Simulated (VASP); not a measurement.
MgO, 4 atoms in the cell. Symmetry: P6_3/mmc, No. 194, hexagonal system. Conventional cell: a = 3.347 Å, b = 3.347 Å, c = 4.028 Å, α = 90.00°, β = 90.00°, γ = 120.00°. Within 2.6 Å of Mg (site symmetry -6m2) lie 5 O at 1.93 to 2.01 Å. Within 2.6 Å of O (site symmetry -6m2) lie 5 Mg at 1.93 to 2.01 Å. 

- Program: VASP 6.6.1
- Task: single point
- Functional: LDA
- Potentials or basis: VASP PAW LDA potentials, release 64 (Mg, O)
- Cutoff: 600 eV
- k mesh: 12 × 12 × 6
- Occupations: gaussian, width 0.01 eV
- Spin: no spin polarisation
- Dipole correction: no
- Further INCAR settings: ALGO = Normal; EDIFF = 1e-06; NBANDS = 16

Potentials or basis: VASP PAW LDA potentials, release 64 (Mg, O).

The run is started by

```bash
$ cat potpaw_LDA.64/Mg/POTCAR potpaw_LDA.64/O/POTCAR > POTCAR
$ mpirun -np 1 vasp_std > vasp.out
```

Hardware: 1 thread of Intel Xeon 8259CL, with other jobs on the host.

Question: How long does it take, and how much memory?

Answer: Run time: 71 s on 1 thread of Intel Xeon 8259CL, with other jobs on the host, peak memory 0.18 GiB. Counts: scf iterations 12, k points 76.
